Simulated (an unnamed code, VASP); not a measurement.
## One calculation of TiH4, two programs

```
CELL_PARAMETERS angstrom
2.97504 0.00000 0.00000
-1.48752 2.57646 0.00000
0.00000 0.00000 4.32828
ATOMIC_POSITIONS crystal
Ti 0.00000 0.00000 0.50000
H 0.00000 0.00000 0.90294
H 0.00000 0.00000 0.09706
H 0.33333 0.66667 0.00000
H 0.66667 0.33333 0.00000
```

Alike in both runs: functional PBE; k mesh 6 × 6 × 4; occupations gaussian, width 0.1 eV; no spin polarisation.

The unnamed code relaxed the structure, and its values are those at the end. VASP's run is a single point on that final structure, the one shown.

```csv
,VASP,unnamed code
version,VASP 6.6.1,unnamed code
potentials or method,"VASP PAW PBE potentials, release 64 (Ti_sv, H)","scalar-relativistic, plane waves, PAW"
plane-wave cutoff (eV),520,420
valence electrons in the cell,16,16
```

The unnamed code gave:

* gap on the k mesh at the Fermi level (eV): none
* pressure (GPa): -0.2

Question: Which values does VASP return?

Answer: gap on the k mesh at the Fermi level (eV): none; pressure (GPa): -0.5.

A gap of «none» marks a metal or a gap that the smearing closes. The functional is the same, so the differences come from potentials, cutoffs and numerics.

The k mesh is coarse, so the values compare programs but aren't converged.

Run times:

- unnamed code: 9.3 s of wall time on 1 thread of an Arm Neoverse V2, started by `dft run input.yaml --threads 1 --pin off --max-ram 2048MiB --backend cpu --events-out ev --progress --plain --runs-dir out`.

Each run was timed once on a host shared with other jobs, which can slow it. The unnamed code's time covers its whole relaxation, of 9 steps. The unnamed code was a development build. These times show the scale of the cost.
